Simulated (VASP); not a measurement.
# Mg7Se (P-6m2) in VASP: notebook

The runs below take Mg7Se through single point, relaxation of cell and atoms, with PBE.

Everything below comes from runs of VASP 6.6.1. Logs are shortened: lines on timing, memory, paths and dates and some standing lists are left out, and cuts for length are marked.

## Step 1: The cell of the first run

The structure is hexagonal, space group P-6m2 (No. 187). Conventional cell: a = 6.161 Å, b = 6.161 Å, c = 5.448 Å, α = 90.00°, β = 90.00°, γ = 120.00°. Mg (site symmetry mm2) has 10 Mg at 3.06 to 3.26 Å and 2 Se at 3.08 Å within 4.0 Å. Within 4.0 Å of Mg (site symmetry mm2) lie 10 Mg at 3.06 to 3.26 Å and 2 Se at 3.25 Å. Mg (site symmetry -6m2) has 12 Mg at 3.08 to 3.25 Å within 4.1 Å. Within 4.1 Å of Se (site symmetry -6m2) lie 12 Mg at 3.08 to 3.25 Å.

## Step 2: Single point, PBE

INCAR

```
  ALGO = Normal
  EDIFF = 1E-6
  ENCUT = 600
  GGA = PE
  GGA_COMPAT = False
  ISIF = 2
  ISMEAR = 0
  LASPH = True
  LCHARG = False
  LREAL = False
  LWAVE = False
  NBANDS = 20
  NELM = 120
  PREC = Accurate
  SIGMA = 0.1
```

KPOINTS

```
k-points
0
Gamma
  3 3 4
```

POSCAR

```
Mg7Se
1.0
    6.1605334859      0.0000000000      0.0000000000
   -3.0802667429      5.3351784996      0.0000000000
    0.0000000000      0.0000000000      5.4475963592
Mg Se
7 1
Direct
    0.5013131435      0.0026262870      0.0000000000
    0.6684344890      0.8342172445      0.5000000000
    0.6666666667      0.3333333333      0.5000000000
    0.1657827555      0.8342172445      0.5000000000
    0.9973737130      0.4986868565      0.0000000000
    0.5013131435      0.4986868565      0.0000000000
    0.1657827555      0.3315655110      0.5000000000
    0.0000000000      0.0000000000      0.0000000000
```

Potentials or basis: VASP PAW PBE potentials, release 64 (Mg, Se).

On the command line:

```console
$ cat potpaw_PBE.64/Mg/POTCAR potpaw_PBE.64/Se/POTCAR > POTCAR
$ mpirun -np 1 vasp_std > vasp.out
```

OUTCAR:

```text
EDIFF = 1E-6
   ENCUT = 600
   GGA = PE
   ISIF = 2
   ISMEAR = 0
   LASPH = True
   LREAL = False
   NELM = 120
   PREC = Accurate

 ion  position               nearest neighbor table
   1  0.501  0.003  0.000-   6 3.06   5 3.06   8 3.08   8 3.08   6 3.10   5 3.10   3 3.25   3 3.25
                             2 3.26   2 3.26   4 3.26   4 3.26
   2  0.668  0.834  0.500-   7 3.06   4 3.06   3 3.08   3 3.08   7 3.10   4 3.10   6 3.26   6 3.26
                             1 3.26   1 3.26
   3  0.667  0.333  0.500-   2 3.08   7 3.08   4 3.08   4 3.08   2 3.08   7 3.08   1 3.25   1 3.25
                             5 3.25   5 3.25   6 3.25   6 3.25
   4  0.166  0.834  0.500-   7 3.06   2 3.06   3 3.08   3 3.08   7 3.10   2 3.10   5 3.26   5 3.26
                             1 3.26   1 3.26
   5  0.997  0.499  0.000-   1 3.06   6 3.06   8 3.08   8 3.08   1 3.10   6 3.10   3 3.25   3 3.25
                             4 3.26   4 3.26   7 3.26   7 3.26
   6  0.501  0.499  0.000-   1 3.06   5 3.06   8 3.08   8 3.08   1 3.10   5 3.10   3 3.25   3 3.25
                             2 3.26   2 3.26   7 3.26   7 3.26
   7  0.166  0.332  0.500-   4 3.06   2 3.06   3 3.08   3 3.08   4 3.10   2 3.10   5 3.26   5 3.26
                             6 3.26   6 3.26
   8  0.000  0.000  0.000-   5 3.08   5 3.08   6 3.08   6 3.08   1 3.08   1 3.08

  LATTYP: Found a hexagonal cell.
 ALAT       =     6.1605334859
 C/A-ratio  =     0.8842734759

  Lattice vectors:

 A1 = (   6.1605334859,   0.0000000000,   0.0000000000)
 A2 = (  -3.0802667429,   5.3351784996,   0.0000000000)
 A3 = (   0.0000000000,   0.0000000000,   5.4475963592)

Analysis of symmetry for initial positions (statically):
=====================================================================
 Subroutine PRICEL returns:
 Original cell was already a primitive cell.

 Routine SETGRP: Setting up the symmetry group for a
 hexagonal supercell.

 Subroutine GETGRP returns: Found 12 space group operations
 (whereof 12 operations were pure point group operations)
 out of a pool of 24 trial point group operations.

The static configuration has the point symmetry D_3h.

Analysis of symmetry for dynamics (positions and initial velocities):
=====================================================================
 Subroutine PRICEL returns:
 Original cell was already a primitive cell.

 Routine SETGRP: Setting up the symmetry group for a
 hexagonal supercell.

 Subroutine GETGRP returns: Found 12 space group operations
 (whereof 12 operations were pure point group operations)
 out of a pool of 24 trial point group operations.

The dynamic configuration has the point symmetry D_3h.

 Subroutine INISYM returns: Found 12 space group operations
 (whereof 12 operations are pure point group operations),
 and found     1 'primitive' translations

----------------------------------------------------------------------------------------

                                     Primitive cell

  volume of cell :     179.0491

  direct lattice vectors                    reciprocal lattice vectors
     6.160533486  0.000000000  0.000000000     0.162323604  0.093717577  0.000000000
    -3.080266743  5.335178500  0.000000000     0.000000000  0.187435153  0.000000000
     0.000000000  0.000000000  5.447596359     0.000000000  0.000000000  0.183567198

  length of vectors
     6.160533486  6.160533486  5.447596359     0.187435153  0.187435153  0.183567198

  position of ions in fractional coordinates (direct lattice)
     0.501313143  0.002626287  0.000000000
     0.668434489  0.834217245  0.500000000
     0.666666667  0.333333333  0.500000000
     0.165782755  0.834217245  0.500000000
     0.997373713  0.498686857  0.000000000
     0.501313143  0.498686857  0.000000000
     0.165782755  0.331565511  0.500000000
     0.000000000  0.000000000  0.000000000

  ion indices of the primitive-cell ions
   primitive index   ion index
                 1           1
                 2           2
                 3           3
                 4           4
                 5           5
                 6           6
                 7           7
                 8           8

----------------------------------------------------------------------------------------

 KPOINTS: k-points

Automatic generation of k-mesh.
 Grid dimensions read from file:
 generate k-points for:    3    3    4

 Generating k-lattice:

  Cartesian coordinates                     Fractional coordinates (reciprocal lattice)
     0.054107868  0.031239192  0.000000000     0.333333333 -0.000000000  0.000000000
     0.000000000  0.062478384  0.000000000     0.000000000  0.333333333  0.000000000
     0.000000000  0.000000000  0.045891800     0.000000000  0.000000000  0.250000000

  Length of vectors
     0.062478384  0.062478384  0.045891800

  Shift w.r.t. Gamma in fractional coordinates (k-lattice)
     0.000000000  0.000000000  0.000000000

 Subroutine IBZKPT returns following result:
 ===========================================

 Found      9 irreducible k-points:

 Following reciprocal coordinates:
            Coordinates               Weight
  0.000000  0.000000  0.000000      1.000000
  0.333333  0.000000  0.000000      6.000000
  0.333333  0.333333  0.000000      2.000000
  0.000000  0.000000  0.250000      2.000000
  0.333333  0.000000  0.250000     12.000000
  0.333333  0.333333  0.250000      4.000000
  0.000000  0.000000  0.500000      1.000000
  0.333333  0.000000  0.500000      6.000000
  0.333333  0.333333  0.500000      2.000000
   k-points           NKPTS =      9   k-points in BZ     NKDIM =      9   number of bands    NBANDS=     20
   number of dos      NEDOS =    301   number of ions     NIONS =      8
   total plane-waves  NPLWV = 120000
   dimension x,y,z NGX =    50 NGY =   50 NGZ =   48
   dimension x,y,z NGXF=   100 NGYF=  100 NGZF=   96
   ions per type =               7   1
   NGX,Y,Z   is equivalent  to a cutoff of  13.49, 13.49, 14.65 a.u.
   NGXF,Y,Z  is equivalent  to a cutoff of  26.99, 26.99, 29.30 a.u.
 SYSTEM =  unknown system
   PREC   = accura    normal or accurate (medium, high low for compatibility)
   ISTART =      0    job   : 0-new  1-cont  2-samecut
   ICHARG =      2    charge: 1-file 2-atom 10-const
   ISPIN  =      1    spin polarized calculation?
   LNONCOLLINEAR =      F non collinear calculations
   LSORBIT =      F    spin-orbit coupling
   LASPH  =      T    aspherical Exc in radial PAW
   ENCUT  =  600.0 eV  44.10 Ry    6.64 a.u.  12.30 12.30 10.88*2*pi/ulx,y,z
   NELM   =    120;   NELMIN=  2; NELMDL= -5     # of ELM steps
   EDIFF  = 0.1E-05   stopping-criterion for ELM
   LREAL  =      F    real-space projection
   EDIFFG = 0.1E-04   stopping-criterion for IOM
   NSW    =      0    number of steps for IOM
   IBRION =     -1    ionic relax: 0-MD 1-quasi-New 2-CG
   NFREE  =      0    steps in history (QN), initial steepest desc. (CG)
   ISIF   =      2    stress and relaxation
   ISYM   =      2    0-nonsym 1-usesym 2-fastsym
   POTIM  = 0.5000    time-step for ionic-motion
   TEBEG  =    0.0;   TEEND  =   0.0 temperature during run
   PSTRESS=    0.0 pullay stress
   NELECT =      20.0000    total number of electrons
   NUPDOWN=      -1.0000    fix difference up-down
   EMIN   =  10.00;   EMAX   =-10.00  energy-range for DOS
   EFERMI =   0.00;   METHOD = LEGACY
   ISMEAR =     0;   SIGMA  =   0.10  broadening in eV -4-tet -1-fermi 0-gaus
   EFERMI_NEDOS =   21; number of points for ismear=-14 and -15
   IALGO  =     38    algorithm
   IMIX   =      4    mixing-type and parameters
     AMIX     =   0.40;   BMIX     =  1.00
     AMIX_MAG =   1.60;   BMIX_MAG =  1.00
  volume/ion in A,a.u.               =      22.38       151.04
  Fermi-wavevector in a.u.,A,eV,Ry     =   0.788426  1.489909  8.457586  0.621615
  Thomas-Fermi vector in A             =   1.893365
   LORBIT       =      0    0 simple, 1 ext, 2 COOP (PROOUT), +10 PAW based schemes
   GGA     = PE    functional components
   LHFCALC =     F    Hartree Fock is set to
   AEXX    =    0.0000 exact exchange contribution
   IVDW    =     0    specifies the selected vdW correction
   LEPSILON=     F    determine dielectric tensor
   LRPA    =     F    only Hartree local field effects (RPA)
 non-spin polarized calculation
 Gauss-broadening in eV      SIGMA  =   0.10
  energy-cutoff  :      600.00
  volume of cell :      179.05
 maximum number of plane-waves:      6016
 NGX is ok and might be reduce to    50

 number of electron      19.9999999 magnetization

 Free energy of the ion-electron system (eV)
  ---------------------------------------------------
  ext. energy  EPLUGINS =         0.00000000
  ---------------------------------------------------
  free energy    TOTEN  =       -15.22353976 eV

  energy without entropy =      -15.21707981  energy(sigma->0) =      -15.22030978

 E-fermi :   3.2830     XC(G=0):  -8.7364

 val. band max:        2.8932575594   @ k =   0.0000   0.0000   0.2500
 cond. band min:       3.2837006774   @ k =   0.0000   0.0000   0.2500
 fundamental gap:      0.3904431180
 Fermi energy:         3.2830112539

 k-point     1 :       0.0000    0.0000    0.0000
  band No.  band energies     occupation
      1     -10.1607      2.00000
      2      -2.9550      2.00000
      3      -1.1039      2.00000
      4      -1.1039      2.00000
      5      -0.7640      2.00000
      6       1.0824      2.00000
[... 12 lines left out ...]
     19       6.1399      0.00000
     20       6.3387      0.00000

 k-point     2 :       0.3333    0.0000    0.0000
  band No.  band energies     occupation
      1     -10.1347      2.00000
      2      -3.0490      2.00000
      3      -1.4090      2.00000
      4      -1.3469      2.00000
      5      -0.5753      2.00000
      6       0.2023      2.00000
[... 12 lines left out ...]
     19       7.2233      0.00000
     20       7.4707      0.00000

 k-point     3 :       0.3333    0.3333    0.0000
  band No.  band energies     occupation
      1     -10.1215      2.00000
      2      -2.6829      2.00000
      3      -2.6727      2.00000
      4      -0.4655      2.00000
      5      -0.2807      2.00000
      6       0.4437      2.00000
[... 12 lines left out ...]
     19       7.6965      0.00000
     20       7.7426      0.00000

 k-point     4 :       0.0000    0.0000    0.2500
  band No.  band energies     occupation
      1     -10.1394      2.00000
      2      -2.9820      2.00000
      3      -1.2066      2.00000
      4      -0.9992      2.00000
      5      -0.9992      2.00000
      6       1.0237      2.00000
[... 12 lines left out ...]
     19       8.5387      0.00000
     20       8.5449      0.00000

 k-point     5 :       0.3333    0.0000    0.2500
  band No.  band energies     occupation
      1     -10.1153      2.00000
      2      -2.8365      2.00000
      3      -1.8203      2.00000
      4      -1.2612      2.00000
      5      -0.5020      2.00000
      6      -0.0691      2.00000
[... 12 lines left out ...]
     19       7.3761      0.00000
     20       7.8753      0.00000

 k-point     6 :       0.3333    0.3333    0.2500
  band No.  band energies     occupation
      1     -10.1031      2.00000
      2      -2.4210      2.00000
      3      -2.4105      2.00000
      4      -1.5783      2.00000
      5      -0.1010      2.00000
      6      -0.0952      2.00000
[... 12 lines left out ...]
     19       7.9668      0.00000
     20       7.9681      0.00000

 k-point     7 :       0.0000    0.0000    0.5000
  band No.  band energies     occupation
      1     -10.1177      2.00000
      2      -3.0605      2.00000
      3      -1.2890      2.00000
      4      -0.8798      2.00000
      5      -0.8798      2.00000
      6       0.3358      2.00000
[... 12 lines left out ...]
     19       8.5003      0.00000
     20       9.4766      0.00000

 k-point     8 :       0.3333    0.0000    0.5000
  band No.  band energies     occupation
      1     -10.0956      2.00000
      2      -2.5591      2.00000
      3      -2.1416      2.00000
      4      -1.0772      2.00000
      5      -0.8038      2.00000
      6       0.0745      2.00000
[... 12 lines left out ...]
     19       7.8847      0.00000
     20       7.9513      0.00000

 k-point     9 :       0.3333    0.3333    0.5000
  band No.  band energies     occupation
      1     -10.0844      2.00000
      2      -2.0316      2.00000
      3      -1.9474      2.00000
      4      -1.9361      2.00000
      5      -0.9438      2.00000
      6      -0.9323      2.00000
[... 12 lines left out ...]
     19       8.1154      0.00000
     20       8.2441      0.00000

------------------------ aborting loop because EDIFF is reached ----------------------------------------

  FORCE on cell =-STRESS in cart. coord.  units (eV):
  Direction    XX          YY          ZZ          XY          YZ          ZX
  --------------------------------------------------------------------------------------
  -------------------------------------------------------------------------------------
  Total       -0.1210883     -0.1210883     -0.0215500     -0.0000000     -0.0000000      0.0000000
  in kB       -1.0835288     -1.0835288     -0.1928353     -0.0000000     -0.0000000      0.0000000
  external PRESSURE =      -0.7866309 kB  Pullay stress =       0.0000000 kB

 VOLUME and BASIS-vectors are now :
 -----------------------------------------------------------------------------
  energy-cutoff  :      600.00
  volume of cell :      179.05
      direct lattice vectors                 reciprocal lattice vectors
     6.160533486  0.000000000  0.000000000     0.162323604  0.093717577  0.000000000
    -3.080266743  5.335178500  0.000000000     0.000000000  0.187435153  0.000000000
     0.000000000  0.000000000  5.447596359     0.000000000  0.000000000  0.183567198

 POSITION                                       TOTAL-FORCE (eV/Angst)
 -----------------------------------------------------------------------------------
      3.08027      0.01401      0.00000        -0.000000     -0.001306     -0.000000
      1.54830      4.45070      2.72380        -0.004980     -0.002875      0.000000
      3.08027      1.77839      2.72380        -0.000000      0.000000     -0.000000
     -1.54830      4.45070      2.72380         0.004980     -0.002875      0.000000
      4.60827      2.66058      0.00000         0.001131      0.000653     -0.000000
      1.55227      2.66058      0.00000        -0.001131      0.000653     -0.000000
      0.00000      1.76896      2.72380         0.000000      0.005750     -0.000000
      0.00000      0.00000      0.00000        -0.000000      0.000000     -0.000000
 -----------------------------------------------------------------------------------
    total drift:                               -0.000000      0.000000      0.000000

  FREE ENERGIE OF THE ION-ELECTRON SYSTEM (eV)
  ---------------------------------------------------
  free  energy   TOTEN  =       -15.2235397599 eV

  energy  without entropy=      -15.2170798075  energy(sigma->0) =      -15.22030978
```

Run time: 58 s. Hardware: 1 thread of Intel Xeon 8481C, shared host; peak memory 0.34 GiB.

What came out:

```yaml
Free_energy: -15.2235 eV
Pressure: -0.1 GPa
Largest_force: 0.006 eV/Å
Band_gap_on_the_k_mesh: zero (bands 10 and 11 overlap by 0.75 eV)
```

Forces in eV/Å, atoms in the order of the input:
```
Mg   0.000 -0.001  0.000
Mg  -0.005 -0.003  0.000
Mg   0.000  0.000  0.000
Mg   0.005 -0.003  0.000
Mg   0.001  0.001  0.000
Mg  -0.001  0.001  0.000
Mg   0.000  0.006  0.000
Se   0.000  0.000  0.000
```

Levels at points of the mesh, in eV from the Fermi level:
```csv
k point,band 8,band 9,band 10,band 11,band 12,band 13
"(0.00, 0.00, 0.00)",-2.07,-2.07,-0.48,0.52,0.91,0.91
"(0.00, 0.00, 0.50)",-1.21,-1.21,-0.56,-0.52,-0.52,-0.47
```

Caveat: the k points lie up to 0.39 Å⁻¹ apart, too coarse for converged energies and pressures of a metal; semilocal functionals underestimate gaps, and a narrow one can read as zero.

## Step 3: Relaxation of cell and atoms, PBE

This run uses another cell than the first one, of 24.54 Å³/atom.

INCAR

```
SYSTEM = Mg7Se
PREC     = Accurate       ! precision mode
ENCUT    = 600            ! plane-wave cutoff, eV
EDIFF    = 1E-7           ! SCF threshold, eV
ISMEAR   = 0              ! smearing method
SIGMA    = 0.2            ! smearing width, eV
LREAL    = .FALSE.        ! projectors in reciprocal space
LASPH    = .TRUE.         ! aspherical terms in the spheres
NELM     = 120            ! most SCF steps
ALGO     = Normal         ! electronic algorithm
ISIF     = 3              ! what is computed and relaxed
LWAVE    = .FALSE.        ! write WAVECAR
LCHARG   = .FALSE.        ! write CHGCAR
GGA      = PE             ! functional
IBRION   = 2              ! ionic algorithm
NSW      = 36             ! ionic steps
EDIFFG   = -0.08          ! ionic threshold
GGA_COMPAT= .FALSE.      
NELMIN   = 4
```

KPOINTS

```
Automatic mesh
0
G
  3 3 3
  0 0 0
```

POSCAR

```
Mg7Se
1.0
    6.5408008100      0.0000000000      0.0000000000
   -3.2704004100      5.6644996600      0.0000000000
    0.0000000000      0.0000000000      5.2988071200
Mg Se
7 1
Direct
    0.1665937900      0.3331875700      0.5000000000
    0.6668124300      0.8334062100      0.5000000000
    0.1665937900      0.8334062100      0.5000000000
    0.8321114600      0.1678885400      0.0000000000
    0.3357770800      0.1678885400      0.0000000000
    0.8321114600      0.6642229200      0.0000000000
    0.3333333300      0.6666666700      0.0000000000
    0.6666666700      0.3333333300      0.5000000000
```

Potentials or basis: VASP PAW PBE potentials, release 64 (Mg, Se).

On the command line:

```console
$ cat potpaw_PBE.64/Mg/POTCAR potpaw_PBE.64/Se/POTCAR > POTCAR
$ mpirun -np 1 vasp_std > vasp.out
```

It took 3.7 min on 1 thread of Intel Xeon 8481C, shared host; peak memory 0.36 GiB.

It converged, with:

* Free energy: -15.0497 eV
* Relaxed volume: 22.24 Å³/atom
* Relaxed cell: a = 6.106 Å, b = 6.106 Å, c = 5.510 Å, α = 90.00°, β = 90.00°, γ = 120.00°
* Space group after relaxing (to 0.1 Å): P-6m2 (No. 187)
* Energy gained by relaxing: 46.7 meV/atom
* Ionic steps: 7
* Pressure after relaxing: 0.5 GPa
* Largest force after relaxing: 0.048 eV/Å
* Band gap on the k mesh: zero (bands 10 and 11 overlap by 0.66 eV)

Forces in eV/Å, atoms in the order of the input:
```
Mg   0.000 -0.035  0.000
Mg   0.030  0.017  0.000
Mg  -0.030  0.017  0.000
Mg  -0.042  0.024  0.000
Mg   0.042  0.024  0.000
Mg   0.000 -0.048  0.000
Mg   0.000  0.000  0.000
Se   0.000  0.000  0.000
```

Stress tensor (GPa, compression positive):
```
0.57 0.00 0.00
0.00 0.57 0.00
0.00 0.00 0.39
```

The path:
```tsv
step	energy change (eV)	largest force (eV/Å)	pressure (GPa)	volume (Å³)
1	0.0000	0.0949	-3.06	196.32
2	-0.2578	0.0970	-0.98	183.26
3	-0.3074	0.0869	0.52	176.38
4	-0.3083	0.0845	0.78	175.31
5	-0.3514	0.0413	0.62	176.39
6	-0.3723	0.0586	0.50	178.24
7	-0.3740	0.0485	0.51	177.90
```

Final structure:
```
Mg Se
1.0
     6.10573    0.00000    0.00000
    -3.05286    5.28771    0.00000
     0.00000    0.00000    5.51026
Mg Se
7 1
Direct
  0.16851 0.33702 0.50000
  0.66298 0.83149 0.50000
  0.16851 0.83149 0.50000
  0.83272 0.16728 0.00000
  0.33456 0.16728 0.00000
  0.83272 0.66544 0.00000
  0.33333 0.66667 0.00000
  0.66667 0.33333 0.50000
```

Levels at points of the mesh, in eV from the Fermi level:
```tsv
k point	band 6	band 7	band 8	band 9	band 10	band 11	band 12	band 13	band 14	band 15
(0.00, 0.00, 0.00)	-2.16	-1.95	-1.87	-1.87	-0.35	0.61	1.06	1.06	2.57	2.57
```

Caveat: the k points lie up to 0.40 Å⁻¹ apart in the final cell, too coarse for converged energies and pressures of a metal; semilocal functionals underestimate gaps, and a narrow one can read as zero; the relaxation stopped at a loose force limit of 0.08 eV/Å, so its end isn't a converged minimum.

[end of part 1 of 2]

The gap in the log of VASP goes by the Fermi energy; the results here count the filled bands.